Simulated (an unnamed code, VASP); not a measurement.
**Lu: VASP beside the unnamed code**

```
Lu
1.0
     0.00000    3.69982    3.69982
     3.69982    0.00000    3.69982
     3.69982    3.69982    0.00000
Lu
2
Direct
  0.50000 0.50000 0.50000
  0.75000 0.75000 0.75000
```

Alike in both runs: functional PBE; k mesh 14 × 14 × 14; occupations gaussian, width 0.1 eV; no spin polarisation.

The unnamed code relaxed the structure, and its values are those at the end. VASP's run is a single point on that final structure, the one shown.

```csv
,VASP,unnamed code
version,VASP 6.6.1,unnamed code
potentials or method,"VASP PAW PBE potentials, release 64 (Lu)","scalar-relativistic, plane waves, PAW"
plane-wave cutoff (eV),520,420
valence electrons in the cell,50,50
```

The unnamed code gave:

```
gap on the k mesh at the Fermi level (eV) : none
pressure (GPa)                            : 0.0
```

**Question.** What did VASP give for the same quantities?

**Answer.** gap on the k mesh at the Fermi level (eV): none; pressure (GPa): -0.6.

A gap of «none» marks a metal or a gap that the smearing closes. The functional is the same, so the differences come from potentials, cutoffs and numerics.

Spin-orbit coupling is off throughout.

Run times:

- unnamed code: 125 s of wall time on 1 thread of an Intel Xeon at 2.5 GHz (Skylake/Cascade Lake), started by `dft run input.yaml --threads 1 --pin off --max-ram 2560MiB --backend cpu --events-out ev --progress --plain --runs-dir out`.

Each run was timed once on a shared host, so it is rough. The unnamed code's time covers its whole relaxation, of 3 steps. The unnamed code was a development build. These times show the scale of the cost.
